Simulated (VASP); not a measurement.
Wanted: the native input for a VASP 6.6.1 run.

- Task: single point
- Functional: PBE
- Dispersion: D3(BJ)
- Potentials or basis: VASP PAW PBE potentials, release 64 (C_h, O_h)
- Cutoff: 1000 eV
- k mesh: 4 × 4 × 1
- Occupations: gaussian, width 0.1 eV
- Spin: no spin polarisation
- Dipole correction: yes
- Further INCAR settings: ALGO = Normal; EDIFF = 1e-06; NBANDS = 12; NELMDL = -8

The structure of CO lies in POSCAR:

```
CO
1.0
    5.3647950069      0.0000000000      0.0000000000
    0.0000000000      5.3647950069      0.0000000000
    0.0000000000      0.0000000000     24.2820243936
C O
1 1
Direct
    0.0066309212      0.2499814832      0.6275975161
    0.0108952257      0.2498903329      0.6758738311
```

These files were run (other wordings do the same):

INCAR

```
ALGO = Normal
DIPOL = 0.5 0.5 0.652
EDIFF = 1E-6
ENCUT = 1000
GGA = PE
GGA_COMPAT = False
IDIPOL = 3
ISIF = 2
ISMEAR = 0
IVDW = 12
LASPH = True
LCHARG = False
LDIPOL = True
LREAL = False
LWAVE = False
NBANDS = 12
NELM = 120
NELMDL = -8
PREC = Accurate
SIGMA = 0.1
```

KPOINTS

```
k-points
0
Gamma
  4 4 1
```

Potentials or basis: VASP PAW PBE potentials, release 64 (C_h, O_h).

Launch:

```console
$ cat potpaw_PBE.64/C_h/POTCAR potpaw_PBE.64/O_h/POTCAR > POTCAR
$ mpirun -np 1 vasp_std > vasp.out
```

It gave:

```
Largest force                   : 3.702 eV/Å
Gap between the frontier levels : 6.56 eV (least direct gap 6.58 eV)
Dispersion energy per atom      : -0.009 eV
```

It took 6.6 min on 1 thread of Intel(R) Xeon(R) Platinum 8259CL CPU @ 2.50GHz (Skylake/Cascade Lake), on a shared host, peak memory 1.6 GiB.
